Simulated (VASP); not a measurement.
Crystal: Au.

```
Au
1.0
     2.90000    0.00000    0.00000
    -1.45000    2.51147    0.00000
     0.00000    0.00000    4.88000
Au
2
Direct
  0.33333 0.66667 0.75000
  0.66667 0.33333 0.25000
```

This isn't the form of Au at room conditions, which is fcc.

| Quantity | Value |
| --- | --- |
| Program | VASP 6.6.1 |
| Task | relaxation of cell and atoms |
| Functional | LDA |
| Potentials or basis | VASP PAW LDA potentials, release 64 (Au) |
| Cutoff | 500 eV |
| k mesh | 9 × 9 × 5 |
| Occupations | fermi-dirac, width 0.05 eV |
| Spin | no spin polarisation |

At the start: pressure -10.6 GPa; volume 17.77 Å³/atom.

Q: Where does the relaxation end?

A: Over 9 steps the energy falls by 41.0 meV/atom and the volume is 16.63 Å³/atom (-6.4 %); space group P6_3/mmc (No. 194, to 0.1 Å) before and after.

The path:
```
step  energy change (eV)  largest force (eV/Å)  pressure (GPa)  volume (Å³)
   1              0.0000                0.0000          -10.61        35.54
   2              0.1926                0.0000           28.84        29.82
   3             -0.0814                0.0000           -0.39        33.33
   4             -0.0815                0.0000           -0.08        33.28
   5             -0.0815                0.0000            0.18        33.23
   6             -0.0820                0.0000            0.20        33.22
   7             -0.0820                0.0000            0.20        33.22
   8             -0.0820                0.0000           -0.33        33.31
   9             -0.0821                0.0000            0.00        33.25
```

Final structure:
```xyz
2
Lattice="2.8436 0.0000 0.0000 -1.4218 2.4627 0.0000 0.0000 0.0000 4.7485" Properties=species:S:1:pos:R:3 pbc="T T T"
Au    0.0000    1.6418    3.5614
Au    1.4218    0.8209    1.1871
```

Time and hardware: the LDA cell relaxation behind this (2 atoms in its input) took 51 s (wall time) on one MPI rank of Intel Xeon 8481C. Launch command: `mpirun -np 1 vasp_std > vasp.out`. The host was shared with other jobs.
